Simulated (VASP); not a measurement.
# NaHF2 (R-3m) in VASP: notebook, part 2 of 2

VASP 6.6.1.

## 3. Single point, PBEsol+D3(BJ)

This run uses another cell than the first one, of 12.08 Å³/atom.

INCAR

```
SYSTEM = NaHF2
PREC     = Accurate       ! precision mode
ENCUT    = 520            ! plane-wave cutoff, eV
EDIFF    = 1E-6           ! SCF threshold, eV
ISMEAR   = 0              ! smearing method
SIGMA    = 0.05           ! smearing width, eV
LREAL    = .FALSE.        ! projectors in reciprocal space
LASPH    = .TRUE.         ! aspherical terms in the spheres
NELM     = 60             ! most SCF steps
ALGO     = Normal         ! electronic algorithm
ISIF     = 2              ! what is computed and relaxed
LWAVE    = .FALSE.        ! write WAVECAR
LCHARG   = .FALSE.        ! write CHGCAR
GGA      = PS             ! functional
IVDW     = 12             ! dispersion correction
NBANDS   = 19             ! bands
```

KPOINTS

```
regular mesh
0
G
  9 9 9
  0 0 0
```

POSCAR

```
NaHF2
1.0
    1.6339000000      0.9433326048      5.2271000000
   -1.6339000000      0.9433326048      5.2271000000
    0.0000000000     -1.8866652097      5.2271000000
Na H F
1 1 2
Direct
    0.0000000000      0.0000000000      0.0000000000
    0.5000000000      0.5000000000      0.5000000000
    0.4168825606      0.4168825606      0.4168825606
    0.5831174394      0.5831174394      0.5831174394
```

Potentials or basis: VASP PAW PBE potentials, release 64 (Na_pv, H, F).

Launch:

```bash
$ cat potpaw_PBE.64/Na_pv/POTCAR potpaw_PBE.64/H/POTCAR potpaw_PBE.64/F/POTCAR > POTCAR
$ mpirun -np 1 vasp_std > vasp.out
```

OUTCAR:

```text
SYSTEM = NaHF2
   PREC = Accurate
   ENCUT = 520
   EDIFF = 1E-6
   ISMEAR = 0
   LREAL = .FALSE.
   LASPH = .TRUE.
   NELM = 60
   ISIF = 2
   GGA = PS
   IVDW = 12
 IVDW          = 12

 ion  position               nearest neighbor table
   1  0.000  0.000  0.000-   4 2.30   3 2.30   4 2.30   4 2.30   3 2.30   3 2.30
   2  0.500  0.500  0.500-   3 1.30   4 1.30
   3  0.417  0.417  0.417-   2 1.30   1 2.30   1 2.30   1 2.30
   4  0.583  0.583  0.583-   2 1.30   1 2.30   1 2.30   1 2.30

  LATTYP: Found a trigonal (rhomboedric) cell.
 ALAT       =     5.5571647468
 COS(alpha) =     0.8271081994

  Lattice vectors:

 A1 = (   1.6339000000,   0.9433326048,   5.2271000000)
 A2 = (  -1.6339000000,   0.9433326048,   5.2271000000)
 A3 = (   0.0000000000,  -1.8866652097,   5.2271000000)

Analysis of symmetry for initial positions (statically):
=====================================================================
 Subroutine PRICEL returns:
 Original cell was already a primitive cell.

 Routine SETGRP: Setting up the symmetry group for a
 trigonal (rhombohedral) supercell.

 Subroutine GETGRP returns: Found 12 space group operations
 (whereof 12 operations were pure point group operations)
 out of a pool of 12 trial point group operations.

The static configuration has the point symmetry D_3d.

Analysis of symmetry for dynamics (positions and initial velocities):
=====================================================================
 Subroutine PRICEL returns:
 Original cell was already a primitive cell.

 Routine SETGRP: Setting up the symmetry group for a
 trigonal (rhombohedral) supercell.

 Subroutine GETGRP returns: Found 12 space group operations
 (whereof 12 operations were pure point group operations)
 out of a pool of 12 trial point group operations.

The dynamic configuration has the point symmetry D_3d.

 Subroutine INISYM returns: Found 12 space group operations
 (whereof 12 operations are pure point group operations),
 and found     1 'primitive' translations

[... 119 lines left out ...]
  volume/ion in A,a.u.               =      12.08        81.55
  Fermi-wavevector in a.u.,A,eV,Ry     =   1.259259  2.379654 21.575197  1.585732
  Thomas-Fermi vector in A             =   2.392827
   LORBIT       =      0    0 simple, 1 ext, 2 COOP (PROOUT), +10 PAW based schemes
   GGA     = PS    functional components
   LHFCALC =     F    Hartree Fock is set to
   AEXX    =    0.0000 exact exchange contribution
   IVDW    =    12    specifies the selected vdW correction
   LEPSILON=     F    determine dielectric tensor
   LRPA    =     F    only Hartree local field effects (RPA)
 non-spin polarized calculation
 Gauss-broadening in eV      SIGMA  =   0.05
  energy-cutoff  :      520.00
  volume of cell :       48.34
 maximum number of plane-waves:      1320
 NGX is ok and might be reduce to    42

 number of electron      21.9999995 magnetization

 Free energy of the ion-electron system (eV)
  ---------------------------------------------------
  ext. energy  EPLUGINS =         0.00000000
  ---------------------------------------------------
  free energy    TOTEN  =       -17.12699086 eV

  energy without entropy =      -17.12699086  energy(sigma->0) =      -17.12699086

 E-fermi :  -3.6175     XC(G=0):  -8.2721

 val. band max:       -3.9040387419   @ k =   0.4444   0.4444   0.4444
 cond. band min:       2.2912417296   @ k =   0.0000   0.0000   0.0000
 fundamental gap:      6.1952804715
 Fermi energy:        -3.6174603416

 k-point     1 :       0.0000    0.0000    0.0000
  band No.  band energies     occupation
      1     -23.6873      2.00000
      2     -23.4145      2.00000
      3     -22.3965      2.00000
      4     -22.3965      2.00000
      5     -22.0480      2.00000
      6      -8.1835      2.00000
[... 505 lines left out ...]
      6      -7.6380      2.00000
[... 11 lines left out ...]
     18      16.2544      0.00000
     19      16.5194      0.00000

 [... further k-points ...]

------------------------ aborting loop because EDIFF is reached ----------------------------------------

 Edisp (eV)   -0.27457

 E8    (eV) :    -0.1635

  FORCE on cell =-STRESS in cart. coord.  units (eV):
  Direction    XX          YY          ZZ          XY          YZ          ZX
  --------------------------------------------------------------------------------------
  -------------------------------------------------------------------------------------
  Total       0.28176     0.28176    -7.94415    -0.00000     0.00000    -0.00000
  in kB       9.33858     9.33858  -263.30304    -0.00000     0.00000    -0.00000
  external pressure =      -81.54 kB  Pullay stress =        0.00 kB

 VOLUME and BASIS-vectors are now :
 -----------------------------------------------------------------------------
  energy-cutoff  :      520.00
  volume of cell :       48.34
      direct lattice vectors                 reciprocal lattice vectors
     1.633900000  0.943332605  5.227100000     0.306016280  0.176678582  0.063770223
    -1.633900000  0.943332605  5.227100000    -0.306016280  0.176678582  0.063770223
     0.000000000 -1.886665210  5.227100000     0.000000000 -0.353357163  0.063770223

 POSITION                                       TOTAL-FORCE (eV/Angst)
 -----------------------------------------------------------------------------------
      0.00000      0.00000      0.00000        -0.000000      0.000000     -0.000000
      0.00000     -0.00000      7.84065         0.000000      0.000000     -0.000000
      0.00000     -0.00000      6.53726         0.000000     -0.000000      2.302644
      0.00000     -0.00000      9.14404         0.000000      0.000000     -2.302644
 -----------------------------------------------------------------------------------
    total drift:                               -0.000000      0.000000     -0.000000

  FREE ENERGIE OF THE ION-ELECTRON SYSTEM (eV)
  ---------------------------------------------------
  free  energy   TOTEN  =       -17.4015644140 eV

  energy  without entropy=      -17.4015644140  energy(sigma->0) =      -17.40156441
```

OSZICAR:

```text
N       E                     dE             d eps       ncg     rms          rms(c)
DAV:   1     0.196402886169E+03    0.19640E+03   -0.12098E+04  3285   0.127E+03
DAV:   2    -0.386623373550E+01   -0.20027E+03   -0.18938E+03  3559   0.365E+02
DAV:   3    -0.180872216413E+02   -0.14221E+02   -0.14161E+02  3767   0.958E+01
DAV:   4    -0.182707448513E+02   -0.18352E+00   -0.18344E+00  3670   0.116E+01
DAV:   5    -0.182731677952E+02   -0.24229E-02   -0.24229E-02  3629   0.133E+00    0.632E+00
DAV:   6    -0.171395717466E+02    0.11336E+01   -0.30874E+00  3659   0.149E+01    0.243E+00
DAV:   7    -0.171187114263E+02    0.20860E-01   -0.75472E-02  3618   0.220E+00    0.143E+00
DAV:   8    -0.171241540876E+02   -0.54427E-02   -0.45404E-02  3644   0.244E+00    0.176E-01
DAV:   9    -0.171260925692E+02   -0.19385E-02   -0.57697E-03  3555   0.650E-01    0.920E-02
DAV:  10    -0.171268487293E+02   -0.75616E-03   -0.47907E-04  3548   0.210E-01    0.313E-02
DAV:  11    -0.171269745658E+02   -0.12584E-03   -0.14353E-04  3545   0.105E-01    0.172E-02
DAV:  12    -0.171269912164E+02   -0.16651E-04   -0.32515E-05  3596   0.435E-02    0.762E-03
DAV:  13    -0.171269908585E+02    0.35797E-06   -0.21984E-06  3589   0.193E-02
   1 F= -.17401564E+02 E0= -.17401564E+02  d E =-.854625E-18
```

It took 3.6 min on 1 thread of Oxide Virtual Turin-like, shared host; peak memory 0.25 GiB.

Results:

| Quantity | Value |
| --- | --- |
| Free energy | -17.4016 eV |
| Pressure | -8.2 GPa |
| Largest force | 2.303 eV/Å |
| Band gap on the k mesh | 6.20 eV (least direct gap 6.33 eV) |
| Dispersion energy per atom | -0.069 eV |

Forces on the atoms (eV/Å):
```
Na   0.000  0.000  0.000
H    0.000  0.000  0.000
F    0.000  0.000  2.303
F    0.000  0.000 -2.303
```

Caveat: the stress differs along the axes, from -26 to 1 GPa; the PAW data sets were made with another functional, which shifts forces and pressure a little. A k mesh can miss the band edges.
